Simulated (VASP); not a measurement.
Input of a VASP 6.6.1 run:

Contents of INCAR:

```
PREC = Accurate
ENCUT = 520
EDIFF = 1E-6
ISMEAR = 0
SIGMA = 0.1
LREAL = F
LASPH = T
NELM = 200
ALGO = Normal
ISIF = 2
LWAVE = F
LCHARG = F
ISPIN = 2
MAGMOM = 0 0 2
LORBIT = 11
LDIPOL = T
IDIPOL = 3
DIPOL = 0.5 0.5 0.301
GGA = PE
IVDW = 12
NBANDS = 22
GGA_COMPAT = F
NELMDL = -8
```

Contents of KPOINTS:

```
regular mesh
0
Gamma
  9 9 1
```

POSCAR

```
SiGeC
1.0
    3.9206517267      0.0000000000      0.0000000000
   -1.9603258633      3.3953839947      0.0000000000
    0.0000000000      0.0000000000     16.0880094219
Si Ge C
1 1 1
Direct
    0.3333333333      0.6666666667      0.2851819204
    0.6666666667      0.3333333334      0.2486323755
    0.6666666667      0.8333333334      0.3691295874
```

Potentials or basis: VASP PAW PBE potentials, release 64 (Si, Ge_d, C).

The run is started by

```console
$ cat potpaw_PBE.64/Si/POTCAR potpaw_PBE.64/Ge_d/POTCAR potpaw_PBE.64/C/POTCAR > POTCAR
$ mpirun -np 1 vasp_std > vasp.out
```

Question: What does it give for the largest force?

Answer: 2.029 eV/Å.

Question: Estimate the dispersion energy per atom.

Answer: -0.155 eV.

Question: What does it give for the net moment?

Answer: 0.00 μB per cell.

Question: What does it give for the band gap on the k mesh?

Answer: 0.52 eV.

Forces on the atoms (eV/Å):
```
Si  -1.701 -0.982  0.507
Ge   0.760  0.439 -0.555
C    0.941  0.543  0.048
```

The PBE+D3(BJ) single point behind this (3 atoms in its input) needed 9.7 min of wall time on one MPI rank of virtual AMD Turin. The host was shared, so the time is rough.
